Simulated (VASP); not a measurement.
## Ge: relaxation of cell and atoms with PBEsol

Crystal: Ge.

```
CELL_PARAMETERS angstrom
1.87365 -5.46423 0.00000
1.87365 5.46423 0.00000
0.00000 0.00000 4.32209
ATOMIC_POSITIONS crystal
Ge 0.11189 0.88811 0.94394
Ge 0.61189 0.38811 0.55606
Ge 0.88811 0.11189 0.05606
Ge 0.38811 0.61189 0.44394
```

```json
{
 "Program": "VASP 6.6.1",
 "Task": "relaxation of cell and atoms",
 "Functional": "PBEsol",
 "Potentials or basis": "VASP PAW PBE potentials, release 64 (Ge_d)",
 "Cutoff": "600 eV",
 "k mesh": "6 × 6 × 6",
 "Occupations": "gaussian, width 0.1 eV",
 "Spin": "no spin polarisation",
 "Dipole correction": "no",
 "Further INCAR settings": "ALGO = Normal; EDIFF = 1e-06; IBRION = 2; EDIFFG = -0.05; NSW = 80; ISIF = 3"
}
```

```
Relaxed volume                        : 18.94 Å³/atom
Relaxed cell                          : a = 5.382 Å, b = 5.382 Å, c = 3.930 Å, α = 90.00°, β = 90.00°, γ = 138.30°
Space group after relaxing (to 0.1 Å) : Fmmm (No. 69)
Energy gained by relaxing             : 202.6 meV/atom
Ionic steps                           : 22
Pressure after relaxing               : 0.0 GPa
Largest force after relaxing          : 0.049 eV/Å
Band gap on the k mesh                : zero (bands 28 and 29 overlap by 3.33 eV)
```

Forces on the atoms (eV/Å):
```
Ge   0.000  0.048  0.010
Ge   0.000  0.048 -0.010
Ge   0.000 -0.048 -0.010
Ge   0.000 -0.048  0.010
```

Stress tensor (GPa, compression positive):
```
 0.06  0.00  0.00
 0.00  0.27  0.00
 0.00  0.00 -0.29
```

The path:
| step | energy change (eV) | largest force (eV/Å) | pressure (GPa) | volume (Å³) |
| --- | --- | --- | --- | --- |
| 1 | 0.0000 | 0.6679 | -2.06 | 88.50 |
| 2 | -0.1296 | 0.7803 | -1.04 | 84.91 |
| 3 | -0.3979 | 1.0290 | 4.00 | 74.71 |
| 4 | 1.1158 | 0.5676 | 41.75 | 56.78 |
| 5 | -0.3251 | 1.1921 | 6.35 | 73.20 |
| 6 | -0.3275 | 1.1746 | 8.34 | 71.17 |
| 7 | -0.3603 | 1.0938 | 8.30 | 70.82 |
| 8 | -0.4358 | 0.8434 | 8.50 | 69.78 |
| 9 | -0.4789 | 0.4411 | 10.76 | 67.73 |
| 10 | -0.5686 | 0.3719 | 8.60 | 69.04 |
| 11 | -0.7334 | 0.2147 | 2.99 | 73.09 |
| 12 | -0.6895 | 0.0999 | -4.42 | 81.65 |
| 13 | -0.7684 | 0.1295 | -0.94 | 76.78 |
| 14 | -0.7691 | 0.1378 | -0.49 | 76.29 |
| 15 | -0.7690 | 0.1409 | -0.28 | 76.11 |
| 16 | -0.7734 | 0.1320 | -0.30 | 76.11 |
| 17 | -0.7854 | 0.1029 | -0.32 | 76.09 |
| 18 | -0.8052 | 0.0339 | -0.29 | 76.04 |
| 19 | -0.7895 | 0.1092 | 0.31 | 75.86 |
| 20 | -0.8064 | 0.0544 | -0.21 | 75.98 |
| 21 | -0.8079 | 0.0342 | -0.23 | 76.01 |
| 22 | -0.8103 | 0.0493 | 0.01 | 75.74 |

Final structure:
```xyz
4
Lattice="1.9158 -5.0299 0.0000 1.9158 5.0299 0.0000 0.0000 0.0000 3.9301" Properties=species:S:1:pos:R:3 pbc="T T T"
Ge    1.9158    3.6802    3.9253
Ge    1.9158   -1.3496    1.9699
Ge    1.9158   -3.6802    0.0048
Ge    1.9158    1.3496    1.9602
```

Levels at points of the mesh, in eV from the Fermi level:
| k point | band 26 | band 27 | band 28 | band 29 | band 30 | band 31 |
| --- | --- | --- | --- | --- | --- | --- |
| (0.00, 0.00, 0.00) | -2.81 | -2.17 | -1.15 | 0.48 | 0.66 | 4.33 |
| (0.50, 0.00, 0.00) | -1.29 | -0.45 | -0.45 | 0.27 | 0.27 | 2.27 |
| (0.50, 0.50, 0.00) | -2.55 | -1.54 | 0.19 | 0.72 | 0.86 | 0.86 |
| (0.00, 0.00, 0.50) | -3.48 | 0.43 | 0.43 | 1.29 | 1.29 | 1.43 |
| (0.50, 0.00, 0.50) | -4.43 | -4.40 | -4.40 | 0.67 | 0.67 | 3.00 |
| (0.50, 0.50, 0.50) | -0.53 | 0.30 | 0.30 | 2.19 | 2.19 | 2.45 |

Wall time 25 min on 1 thread of Intel(R) Xeon(R) 6975P-C (Granite Rapids), with other jobs on the host, peak memory 0.38 GiB.

Caveat: the PAW data sets were made with another functional, which shifts forces and pressure a little; the relaxation stopped at a loose force limit of 0.05 eV/Å, so its end isn't a converged minimum.
